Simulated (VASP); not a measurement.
# PtSe2 in VASP: further runs

PtSe2 is run at these levels: PBE+D3(BJ); tasks: single point.

Program: VASP 6.6.1. These are calculated values, not measurements. Logs are shortened: lines on timing, memory, paths and dates and some standing lists are left out, and cuts for length are marked.

## 1. The cell of the first run

The cell holds a slab with vacuum, 3 atoms: a = 3.707 Å, b = 3.707 Å, c = 31.121 Å, α = 90.00°, β = 90.00°, γ = 120.00°.

## 2. Single point, PBE+D3(BJ)

Contents of INCAR:

```
PREC     = Accurate       # precision mode
ENCUT    = 400            # plane-wave cutoff, eV
EDIFF    = 1E-6           # SCF threshold, eV
ISMEAR   = 0              # smearing method
SIGMA    = 0.02           # smearing width, eV
LREAL    = False          # projectors in reciprocal space
LASPH    = True           # aspherical terms in the spheres
NELM     = 120            # most SCF steps
ALGO     = Normal         # electronic algorithm
ISIF     = 2              # what is computed and relaxed
LWAVE    = False          # write WAVECAR
LCHARG   = False          # write CHGCAR
LDIPOL   = True         
IDIPOL   = 3            
DIPOL    = 0.5 0.5 0.500
GGA      = PE             # functional
IVDW     = 12             # dispersion correction
NBANDS   = 18             # bands
GGA_COMPAT= False        
NELMDL   = -8
```

Contents of KPOINTS:

```
Automatic mesh
0
Gamma
  9 9 1
```

Contents of POSCAR:

```
PtSe2
1.0
    3.7070000000      0.0000000000      0.0000000000
   -1.8535000000      3.2103561718      0.0000000000
    0.0000000000      0.0000000000     31.1212903780
Se Pt
2 1
Direct
    0.6666666667      0.3333333333      0.4581797546
    0.3333333333      0.6666666667      0.5418202454
    0.0000000000      0.0000000000      0.5000000000
```

Potentials or basis: VASP PAW PBE potentials, release 64 (Se, Pt).

Command:

```console
cat potpaw_PBE.64/Se/POTCAR potpaw_PBE.64/Pt/POTCAR > POTCAR
mpirun -np 1 vasp_std > vasp.out
```

OUTCAR:

```text
PREC = Accurate
   ENCUT = 400
   EDIFF = 1E-6
   ISMEAR = 0
   LREAL = False
   LASPH = True
   NELM = 120
   ISIF = 2
   GGA = PE
   IVDW = 12
   NELMDL = -8
 IVDW          = 12

 ion  position               nearest neighbor table
   1  0.667  0.333  0.458-   3 2.50   3 2.50   3 2.50
   2  0.333  0.667  0.542-   3 2.50   3 2.50   3 2.50
   3  0.000  0.000  0.500-   1 2.50   2 2.50   2 2.50   1 2.50   1 2.50   2 2.50

  LATTYP: Found a hexagonal cell.
 ALAT       =     3.7070000000
 C/A-ratio  =     8.3952766059

  Lattice vectors:

 A1 = (   3.7070000000,   0.0000000000,   0.0000000000)
 A2 = (  -1.8535000000,   3.2103561718,   0.0000000000)
 A3 = (   0.0000000000,   0.0000000000,  31.1212903780)

Analysis of symmetry for initial positions (statically):
=====================================================================
 Subroutine PRICEL returns:
 Original cell was already a primitive cell.

 Routine SETGRP: Setting up the symmetry group for a
 hexagonal supercell.

 Subroutine GETGRP returns: Found 12 space group operations
 (whereof 12 operations were pure point group operations)
 out of a pool of 24 trial point group operations.

The static configuration has the point symmetry D_3d.

Analysis of symmetry for dynamics (positions and initial velocities):
=====================================================================
 Subroutine PRICEL returns:
 Original cell was already a primitive cell.

 Routine SETGRP: Setting up the symmetry group for a
 hexagonal supercell.

 Subroutine GETGRP returns: Found 12 space group operations
 (whereof 12 operations were pure point group operations)
 out of a pool of 24 trial point group operations.

The dynamic configuration has the point symmetry D_3d.

 Subroutine INISYM returns: Found 12 space group operations
 (whereof 12 operations are pure point group operations),
 and found     1 'primitive' translations

----------------------------------------------------------------------------------------

                                     Primitive cell

  volume of cell :     370.3680

  direct lattice vectors                    reciprocal lattice vectors
     3.707000000  0.000000000  0.000000000     0.269759914  0.155745959  0.000000000
    -1.853500000  3.210356172  0.000000000     0.000000000  0.311491918  0.000000000
     0.000000000  0.000000000 31.121290378     0.000000000  0.000000000  0.032132344

  length of vectors
     3.707000000  3.707000000 31.121290378     0.311491918  0.311491918  0.032132344

  position of ions in fractional coordinates (direct lattice)
     0.666666667  0.333333333  0.458179755
     0.333333333  0.666666667  0.541820245
     0.000000000  0.000000000  0.500000000

  ion indices of the primitive-cell ions
   primitive index   ion index
                 1           1
                 2           2
                 3           3

----------------------------------------------------------------------------------------

 KPOINTS: Automatic mesh

Automatic generation of k-mesh.
 Grid dimensions read from file:
 generate k-points for:    9    9    1

 Generating k-lattice:

  Cartesian coordinates                     Fractional coordinates (reciprocal lattice)
     0.029973324  0.017305107  0.000000000     0.111111111  0.000000000  0.000000000
     0.000000000  0.034610213  0.000000000     0.000000000  0.111111111  0.000000000
     0.000000000  0.000000000  0.032132344     0.000000000  0.000000000  1.000000000

  Length of vectors
     0.034610213  0.034610213  0.032132344

  Shift w.r.t. Gamma in fractional coordinates (k-lattice)
     0.000000000  0.000000000  0.000000000

 Subroutine IBZKPT returns following result:
 ===========================================

 Found     12 irreducible k-points:

 Following reciprocal coordinates:
            Coordinates               Weight
  0.000000  0.000000  0.000000      1.000000
  0.111111 -0.000000  0.000000      6.000000
  0.222222 -0.000000  0.000000      6.000000
  0.333333 -0.000000  0.000000      6.000000
  0.444444 -0.000000  0.000000      6.000000
  0.111111  0.111111  0.000000      6.000000
  0.222222  0.111111  0.000000     12.000000
  0.333333  0.111111  0.000000     12.000000
  0.444444  0.111111  0.000000      6.000000
  0.222222  0.222222  0.000000      6.000000
  0.333333  0.222222  0.000000     12.000000
  0.333333  0.333333  0.000000      2.000000
   k-points           NKPTS =     12   k-points in BZ     NKDIM =     12   number of bands    NBANDS=     18
   number of dos      NEDOS =    301   number of ions     NIONS =      3
   total plane-waves  NPLWV = 120960
   dimension x,y,z NGX =    24 NGY =   24 NGZ =  210
   dimension x,y,z NGXF=    48 NGYF=   48 NGZF=  420
   ions per type =               2   1
   NGX,Y,Z   is equivalent  to a cutoff of  10.76, 10.76, 11.22 a.u.
   NGXF,Y,Z  is equivalent  to a cutoff of  21.53, 21.53, 22.44 a.u.
 SYSTEM =  unknown system
   PREC   = accura    normal or accurate (medium, high low for compatibility)
   ISTART =      0    job   : 0-new  1-cont  2-samecut
   ICHARG =      2    charge: 1-file 2-atom 10-const
   ISPIN  =      1    spin polarized calculation?
   LNONCOLLINEAR =      F non collinear calculations
   LSORBIT =      F    spin-orbit coupling
   LASPH  =      T    aspherical Exc in radial PAW
   ENCUT  =  400.0 eV  29.40 Ry    5.42 a.u.   6.05  6.05 50.75*2*pi/ulx,y,z
   NELM   =    120;   NELMIN=  2; NELMDL= -8     # of ELM steps
   EDIFF  = 0.1E-05   stopping-criterion for ELM
   LREAL  =      F    real-space projection
   EDIFFG = 0.1E-04   stopping-criterion for IOM
   NSW    =      0    number of steps for IOM
   IBRION =     -1    ionic relax: 0-MD 1-quasi-New 2-CG
   NFREE  =      0    steps in history (QN), initial steepest desc. (CG)
   ISIF   =      2    stress and relaxation
   ISYM   =      2    0-nonsym 1-usesym 2-fastsym
   POTIM  = 0.5000    time-step for ionic-motion
   TEBEG  =    0.0;   TEEND  =   0.0 temperature during run
   PSTRESS=    0.0 pullay stress
   NELECT =      22.0000    total number of electrons
   NUPDOWN=      -1.0000    fix difference up-down
   EMIN   =  10.00;   EMAX   =-10.00  energy-range for DOS
   EFERMI =   0.00;   METHOD = LEGACY
   ISMEAR =     0;   SIGMA  =   0.02  broadening in eV -4-tet -1-fermi 0-gaus
   EFERMI_NEDOS =   21; number of points for ismear=-14 and -15
   IALGO  =     38    algorithm
   IMIX   =      4    mixing-type and parameters
     AMIX     =   0.40;   BMIX     =  1.00
     AMIX_MAG =   1.60;   BMIX_MAG =  1.00
  volume/ion in A,a.u.               =     123.46       833.12
  Fermi-wavevector in a.u.,A,eV,Ry     =   0.638760  1.207082  5.551378  0.408015
  Thomas-Fermi vector in A             =   1.704209
   LORBIT       =      0    0 simple, 1 ext, 2 COOP (PROOUT), +10 PAW based schemes
   GGA     = PE    functional components
   LHFCALC =     F    Hartree Fock is set to
   AEXX    =    0.0000 exact exchange contribution
   IVDW    =    12    specifies the selected vdW correction
   LEPSILON=     F    determine dielectric tensor
   LRPA    =     F    only Hartree local field effects (RPA)
 non-spin polarized calculation
 Gauss-broadening in eV      SIGMA  =   0.02
  energy-cutoff  :      400.00
  volume of cell :      370.37
 maximum number of plane-waves:      6804
   NGX = 13   NGY = 13   NGZ =101

 dipolmoment           0.000000      0.000000      0.000000 electrons x Angstroem

 number of electron      21.9999998 magnetization

 dipolmoment           0.000000      0.000000     -0.000000 electrons x Angstroem

 Free energy of the ion-electron system (eV)
  ---------------------------------------------------
  ext. energy  EPLUGINS =         0.00000000
  ---------------------------------------------------
  free energy    TOTEN  =       -14.27721933 eV

  energy without entropy =      -14.27721933  energy(sigma->0) =      -14.27721933

 E-fermi :  -3.7741     XC(G=0):  -2.1810

 val. band max:       -3.8665240068   @ k =   0.0000   0.0000   0.0000
 cond. band min:      -2.4627260475   @ k =   0.2222  -0.0000   0.0000
 fundamental gap:      1.4037979593
 Fermi energy:        -3.7741436364

 k-point     1 :       0.0000    0.0000    0.0000
  band No.  band energies     occupation
      1     -17.9840      2.00000
      2     -16.1120      2.00000
      3      -9.0639      2.00000
      4      -9.0639      2.00000
      5      -9.0248      2.00000
      6      -6.7782      2.00000
[... 10 lines left out ...]
     17       1.8285      0.00000
     18       2.2232      0.00000

 k-point     2 :       0.1111   -0.0000    0.0000
  band No.  band energies     occupation
      1     -17.8492      2.00000
      2     -16.1235      2.00000
      3      -9.0820      2.00000
      4      -8.9825      2.00000
      5      -8.8921      2.00000
      6      -6.9742      2.00000
[... 10 lines left out ...]
     17       2.2807      0.00000
     18       2.4656      0.00000

 k-point     3 :       0.2222   -0.0000    0.0000
  band No.  band energies     occupation
      1     -17.4758      2.00000
      2     -16.1567      2.00000
      3      -9.0777      2.00000
      4      -8.7898      2.00000
      5      -8.5623      2.00000
      6      -7.6593      2.00000
[... 10 lines left out ...]
     17       2.5912      0.00000
     18       2.8482      0.00000

 k-point     4 :       0.3333   -0.0000    0.0000
  band No.  band energies     occupation
      1     -16.9723      2.00000
      2     -16.2050      2.00000
      3      -9.3309      2.00000
      4      -8.6342      2.00000
      5      -8.4992      2.00000
      6      -7.7763      2.00000
[... 123 lines left out ...]
      4      -8.8187      2.00000
      5      -8.3061      2.00000
      6      -7.6430      2.00000
[... 10 lines left out ...]
     17       4.0379      0.00000
     18       4.1194      0.00000

 k-point    11 :       0.3333    0.2222    0.0000
  band No.  band energies     occupation
      1     -16.3942      2.00000
      2     -16.2616      2.00000
      3      -9.5260      2.00000
      4      -8.7954      2.00000
      5      -8.2734      2.00000
      6      -7.4692      2.00000
[... 10 lines left out ...]
     17       4.6998      0.00000
     18       5.0958      0.00000

 k-point    12 :       0.3333    0.3333    0.0000
  band No.  band energies     occupation
      1     -16.2736      2.00000
      2     -16.2736      2.00000
      3      -9.2130      2.00000
      4      -8.8324      2.00000
      5      -8.8324      2.00000
      6      -7.3505      2.00000
[... 10 lines left out ...]
     17       4.9445      0.00000
     18       5.1371      0.00000

------------------------ aborting loop because EDIFF is reached ----------------------------------------

 vacuum level on the upper side and lower side of the slab       (xc-potential included)        -0.007        -0.007

 Edisp (eV)   -0.89922

 E8    (eV) :    -0.4132

  FORCE on cell =-STRESS in cart. coord.  units (eV):
  Direction    XX          YY          ZZ          XY          YZ          ZX
  --------------------------------------------------------------------------------------
  -------------------------------------------------------------------------------------
  Total       0.54954     0.54954     0.69041    -0.00000     0.00000    -0.00000
  in kB       2.37724     2.37724     2.98667    -0.00000     0.00000    -0.00000
  external pressure =        2.58 kB  Pullay stress =        0.00 kB

 VOLUME and BASIS-vectors are now :
 -----------------------------------------------------------------------------
  energy-cutoff  :      400.00
  volume of cell :      370.37
      direct lattice vectors                 reciprocal lattice vectors
     3.707000000  0.000000000  0.000000000     0.269759914  0.155745959  0.000000000
    -1.853500000  3.210356172  0.000000000     0.000000000  0.311491918  0.000000000
     0.000000000  0.000000000 31.121290378     0.000000000  0.000000000  0.032132344

 POSITION                                       TOTAL-FORCE (eV/Angst)
 -----------------------------------------------------------------------------------
      1.85350      1.07012     14.25915         0.000000     -0.000000     -0.276364
     -0.00000      2.14024     16.86215        -0.000000      0.000000      0.276364
      0.00000      0.00000     15.56065         0.000000      0.000000      0.000000
 -----------------------------------------------------------------------------------
    total drift:                                0.000000     -0.000000     -0.000000

  FREE ENERGIE OF THE ION-ELECTRON SYSTEM (eV)
  ---------------------------------------------------
  free  energy   TOTEN  =       -15.1764398512 eV

  energy  without entropy=      -15.1764398512  energy(sigma->0) =      -15.17643985

 vacuum level on the upper side and lower side of the slab         1.820         1.820
```

Wall time 99 s (1 thread of Intel Xeon 8481C, shared host); peak memory 0.34 GiB.

Results:

- Free energy: -15.1764 eV
- Largest force: 0.276 eV/Å
- Band gap on the k mesh: 1.40 eV (least direct gap 1.57 eV)
- Dispersion energy per atom: -0.300 eV

Forces in eV/Å, atoms in the order of the input:
```
Se   0.000  0.000 -0.276
Se   0.000  0.000  0.276
Pt   0.000  0.000  0.000
```

Levels at points of the mesh, in eV from the valence-band top:
| k point | band 8 | band 9 | band 10 | band 11 | band 12 | band 13 | band 14 | band 15 |
| --- | --- | --- | --- | --- | --- | --- | --- | --- |
| (0.00, 0.00, 0.00) | -1.24 | -0.62 | 0.00 | 0.00 | 3.05 | 3.05 | 4.57 | 5.21 |

Caveat: spin-orbit coupling is left out, which moves the levels of the heavy elements.

## 3. Single point, PBE+D3(BJ)

This run uses another cell than the first one.

Contents of INCAR:

```
SYSTEM = PtSe2
ALGO = Normal
DIPOL = 0.5 0.5 0.500
EDIFF = 1E-6
ENCUT = 400
GGA = PE
GGA_COMPAT = .False.
IDIPOL = 3
ISIF = 2
ISMEAR = 0
IVDW = 12
LASPH = .True.
LCHARG = .True.
LDIPOL = .True.
LELF = .True.
LREAL = .False.
LVACPOTAV = .True.
LVHAR = .True.
LWAVE = .False.
NBANDS = 18
NELM = 120
NELMDL = -8
PREC = Accurate
SIGMA = 0.02
```

Contents of KPOINTS:

```
k-points
0
Gamma
  9 9 1
  0 0 0
```

Contents of POSCAR:

```
PtSe2
1.0
    3.6080000000      0.0000000000      0.0000000000
   -1.8040000000      3.1246196569      0.0000000000
    0.0000000000      0.0000000000     31.1212903780
Se Pt
2 1
Direct
    0.6666666667      0.3333333333      0.4559626229
    0.3333333333      0.6666666667      0.5440373771
    0.0000000000      0.0000000000      0.5000000000
```

Potentials or basis: VASP PAW PBE potentials, release 64 (Se, Pt).

Command:

```console
cat potpaw_PBE.64/Se/POTCAR potpaw_PBE.64/Pt/POTCAR > POTCAR
mpirun -np 1 vasp_std > vasp.out
```

It took 71 s on 1 thread of Intel Xeon 8481C, shared host; peak memory 0.37 GiB.

The run converged. Its results:

| Quantity | Value |
| --- | --- |
| Free energy | -15.1309 eV |
| Largest force | 0.143 eV/Å |
| Band gap on the k mesh | 1.24 eV (least direct gap 1.46 eV) |
| Dispersion energy per atom | -0.313 eV |
| Ionisation potential of the upper face | 5.43 eV |

Forces in eV/Å, atoms in the order of the input:
```
Se   0.000  0.000 -0.143
Se   0.000  0.000  0.143
Pt   0.000  0.000  0.000
```

Levels at points of the mesh, in eV from the valence-band top:
```tsv
k point	band 7	band 8	band 9	band 10	band 11	band 12	band 13	band 14	band 15	band 16
(0.00, 0.00, 0.00)	-3.16	-1.66	-1.06	0.00	0.00	2.93	2.93	4.39	5.01	5.40
```

Caveat: spin-orbit coupling is left out, which moves the levels of the heavy elements.

[end of part 1 of 2]
